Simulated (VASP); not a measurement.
Set up this calculation in VASP 6.6.1, as the native input.

* Task: single point
* Functional: PBE
* Potentials or basis: VASP PAW PBE potentials, release 64 (Cu)
* Cutoff: 600 eV
* k mesh: 26 × 26 × 26
* Occupations: gaussian, width 0.1 eV
* Spin: no spin polarisation
* Dipole correction: no
* Further INCAR settings: ALGO = Normal; EDIFF = 1e-06; NBANDS = 12

The structure of Cu lies in POSCAR:

```
Cu
1.0
    0.0000000000      1.8075000000      1.8075000000
    1.8075000000      0.0000000000      1.8075000000
    1.8075000000      1.8075000000      0.0000000000
Cu
1
Direct
    0.0000000000      0.0000000000      0.0000000000
```

These files were run (other wordings do the same):

INCAR

```
PREC = Accurate
ENCUT = 600
EDIFF = 1E-6
ISMEAR = 0
SIGMA = 0.1
LREAL = False
LASPH = True
NELM = 120
ALGO = Normal
ISIF = 2
LWAVE = False
LCHARG = False
GGA = PE
NBANDS = 12
GGA_COMPAT = False
```

KPOINTS

```
regular mesh
0
Gamma
  26 26 26
```

Potentials or basis: VASP PAW PBE potentials, release 64 (Cu).

The run is started by

```sh
$ cat potpaw_PBE.64/Cu/POTCAR > POTCAR
$ mpirun -np 1 vasp_std > vasp.out
```

Results of the run:

```json
{
 "Pressure": "2.4 GPa",
 "Band gap on the k mesh": "zero (an odd number of electrons rules out a gap without spin polarisation)"
}
```

It took 86 s on 1 thread of Intel Xeon 8481C (shared host), peak memory 0.19 GiB.
